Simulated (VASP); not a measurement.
Set up this calculation in VASP 6.6.1, as the native input.

```
Task                   : relaxation of cell and atoms
Functional             : LDA
Potentials or basis    : VASP PAW LDA potentials, release 64 (Cd_sv_GW)
Cutoff                 : 630 eV
k mesh                 : 16 × 16 × 8
Occupations            : gaussian, width 0.05 eV
Spin                   : no spin polarisation
Dipole correction      : no
Further INCAR settings : ALGO = Normal; EDIFF = 1e-07; IBRION = 2; EDIFFG = -0.01; NSW = 80; ISIF = 3
```

The structure of Cd lies in POSCAR:

```
Cd
1.0
    2.9800000000      0.0000000000      0.0000000000
   -1.4900000000      2.5807557033      0.0000000000
    0.0000000000      0.0000000000      5.6202800000
Cd
2
Direct
    0.3333333333      0.6666666667      0.7500000000
    0.6666666667      0.3333333333      0.2500000000
```

The input as run:

INCAR

```
  PREC = Accurate
  ENCUT = 630
  EDIFF = 1E-7
  ISMEAR = 0
  SIGMA = 0.05
  LREAL = False
  LASPH = True
  NELM = 120
  ALGO = Normal
  ISIF = 3
  LWAVE = False
  LCHARG = False
  GGA = CA
  IBRION = 2
  NSW = 80
  EDIFFG = -0.01
  GGA_COMPAT = False
  NELMIN = 4
```

KPOINTS

```
Automatic mesh
0
Gamma
  16 16 8
```

Potentials or basis: VASP PAW LDA potentials, release 64 (Cd_sv_GW).

Run with:

```console
$ cat potpaw_LDA.64/Cd_sv_GW/POTCAR > POTCAR
$ mpirun -np 1 vasp_std > vasp.out
```

Results of the run:

```json
{
  "Relaxed volume": "19.96 Å³/atom",
  "Relaxed cell": "a = 2.925 Å, b = 2.925 Å, c = 5.388 Å, α = 90.00°, β = 90.00°, γ = 120.00°",
  "Space group after relaxing (to 0.1 Å)": "P6_3/mmc (No. 194)",
  "Energy gained by relaxing": "25.0 meV/atom",
  "Ionic steps": "5",
  "Pressure after relaxing": "0.0 GPa",
  "Band gap on the k mesh": "zero (bands 20 and 21 overlap by 3.90 eV)"
}
```

It took 5.5 min on 1 thread of Intel(R) Xeon(R) 6975P-C (Granite Rapids), with other jobs on the host, peak memory 0.32 GiB.
